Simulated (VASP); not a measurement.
Set up this calculation in VASP 6.6.1, as the native input.

* Task: single point
* Functional: PBE
* Potentials or basis: VASP PAW PBE potentials, release 64 (In_d, Ga_d, P)
* Cutoff: 520 eV
* k mesh: 6 × 6 × 6
* Occupations: gaussian, width 0.02 eV
* Spin: no spin polarisation
* Dipole correction: no
* Further INCAR settings: ALGO = Normal; EDIFF = 1e-06; NBANDS = 46

The structure of In3GaP4 lies in POSCAR:

```
In3GaP4
1.0
    5.8461725000      0.0000000000      0.0000000000
    0.0000000000      5.8461725000      0.0000000000
    0.0000000000      0.0000000000      5.8461725000
In Ga P
3 1 4
Direct
    0.5000000000      0.0000000000      0.5000000000
    0.5000000000      0.5000000000      0.0000000000
    0.0000000000      0.5000000000      0.5000000000
    0.0000000000      0.0000000000      0.0000000000
    0.2390280000      0.7609720000      0.7609720000
    0.2390280000      0.2390280000      0.2390280000
    0.7609720000      0.7609720000      0.2390280000
    0.7609720000      0.2390280000      0.7609720000
```

These files were run (other wordings do the same):

INCAR

```
  PREC = Accurate
  ENCUT = 520
  EDIFF = 1E-6
  ISMEAR = 0
  SIGMA = 0.02
  LREAL = False
  LASPH = True
  NELM = 80
  ALGO = Normal
  ISIF = 2
  LWAVE = False
  LCHARG = False
  GGA = PE
  NBANDS = 46
```

KPOINTS

```
regular mesh
0
Gamma
  6 6 6
```

Potentials or basis: VASP PAW PBE potentials, release 64 (In_d, Ga_d, P).

Command:

```sh
$ cat potpaw_PBE.64/In_d/POTCAR potpaw_PBE.64/Ga_d/POTCAR potpaw_PBE.64/P/POTCAR > POTCAR
$ mpirun -np 1 vasp_std > vasp.out
```

It gave:

| Quantity | Value |
| --- | --- |
| Pressure | 0.0 GPa |
| Largest force | 0.019 eV/Å |
| Band gap on the k mesh | 0.61 eV |

Caveat: semilocal functionals underestimate gaps, and a narrow one can read as zero; spin-orbit coupling is left out, which moves the levels of the heavy elements.

Wall time 5 min on 1 thread of AMD EPYC 9755 128-Core Processor, on a shared host, peak memory 0.39 GiB.
